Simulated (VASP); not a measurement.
Wanted: the native input for a VASP 6.6.1 run.

```
Task                   : single point
Functional             : PBEsol
Potentials or basis    : VASP PAW PBE potentials, release 64 (Ru_pv)
Cutoff                 : 520 eV
k mesh                 : 13 × 9 × 1
Occupations            : fermi-dirac, width 0.08 eV
Spin                   : no spin polarisation
Dipole correction      : yes
Further INCAR settings : ALGO = Normal; EDIFF = 1e-06; NBANDS = 51
```

The structure of Ru lies in POSCAR:

```
Ru
1.0
    2.6907521390      0.0000000000      0.0000000000
    0.0000000000      4.2493843975      0.0000000000
    0.0000000000      0.0000000000     21.4373000000
Ru
6
Direct
    0.7500000000      0.7500000000      0.3793277458
    0.2500000000      0.2500000000      0.4090318242
    0.2500000000      0.7500000000      0.4830371878
    0.7500000000      0.2500000000      0.5169628122
    0.7500000000      0.7500000000      0.5909681755
    0.2500000000      0.2500000000      0.6206722545
```

These files were run (other wordings do the same):

INCAR

```
SYSTEM = Ru
  ALGO = Normal
  DIPOL = 0.5 0.5 0.500
  EDIFF = 1E-6
  ENCUT = 520
  GGA = PS
  IDIPOL = 3
  ISIF = 2
  ISMEAR = -1
  LASPH = .TRUE.
  LCHARG = .FALSE.
  LDIPOL = .TRUE.
  LREAL = .FALSE.
  LWAVE = .FALSE.
  NBANDS = 51
  NELM = 100
  PREC = Accurate
  SIGMA = 0.08
```

KPOINTS

```
k-points
0
G
  13 9 1
  0 0 0
```

Potentials or basis: VASP PAW PBE potentials, release 64 (Ru_pv).

Run with:

```sh
$ cat potpaw_PBE.64/Ru_pv/POTCAR > POTCAR
$ mpirun -np 1 vasp_std > vasp.out
```

Results of the run:

```yaml
Largest_force: 0.009 eV/Å
Band_gap_on_the_k_mesh: zero (band 42 reaches 1.83 eV, above the bottom of band 43 at 0.42 eV)
```

Caveat: the PAW data sets were made with another functional, which shifts forces and pressure a little.

Wall time 13 min on 1 thread of Oxide Virtual Turin-like Processor, with other jobs on the host, peak memory 0.44 GiB.
